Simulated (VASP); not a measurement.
Write the native input for VASP 6.6.1 that does the following.

- Task: single point
- Functional: LDA
- Potentials or basis: VASP PAW LDA potentials, release 64 (Mg, S)
- Cutoff: 600 eV
- k mesh: 6 × 6 × 6
- Occupations: gaussian, width 0.01 eV
- Spin: no spin polarisation
- Dipole correction: no
- Further INCAR settings: ALGO = Normal; EDIFF = 1e-06; NBANDS = 11

The structure of MgS lies in POSCAR:

```
MgS
1.0
    0.0000000000      2.5392929386      2.5785876537
    2.5392929386      0.0000000000      2.5785876537
    2.5392929386      2.5392929386      0.0000000000
Mg S
1 1
Direct
    0.0000000000      0.0000000000      0.0000000000
    0.5000000000      0.5000000000      0.5000000000
```

These files were run (other wordings do the same):

INCAR

```
SYSTEM = MgS
PREC = Accurate
ENCUT = 600
EDIFF = 1E-6
ISMEAR = 0
SIGMA = 0.01
LREAL = .FALSE.
LASPH = .TRUE.
NELM = 120
ALGO = Normal
ISIF = 2
LWAVE = .FALSE.
LCHARG = .FALSE.
NBANDS = 11
GGA_COMPAT = .FALSE.
```

KPOINTS

```
Automatic mesh
0
G
  6 6 6
  0 0 0
```

Potentials or basis: VASP PAW LDA potentials, release 64 (Mg, S).

The run is started by

```sh
$ cat potpaw_LDA.64/Mg/POTCAR potpaw_LDA.64/S/POTCAR > POTCAR
$ mpirun -np 1 vasp_std > vasp.out
```

Results of the run:

```yaml
Pressure: 0.7 GPa
Band_gap_on_the_k_mesh: 2.60 eV (least direct gap 3.91 eV)
```

Run time: 14 s on 1 thread of Intel Xeon 8481C, with other jobs on the host, peak memory 0.15 GiB.
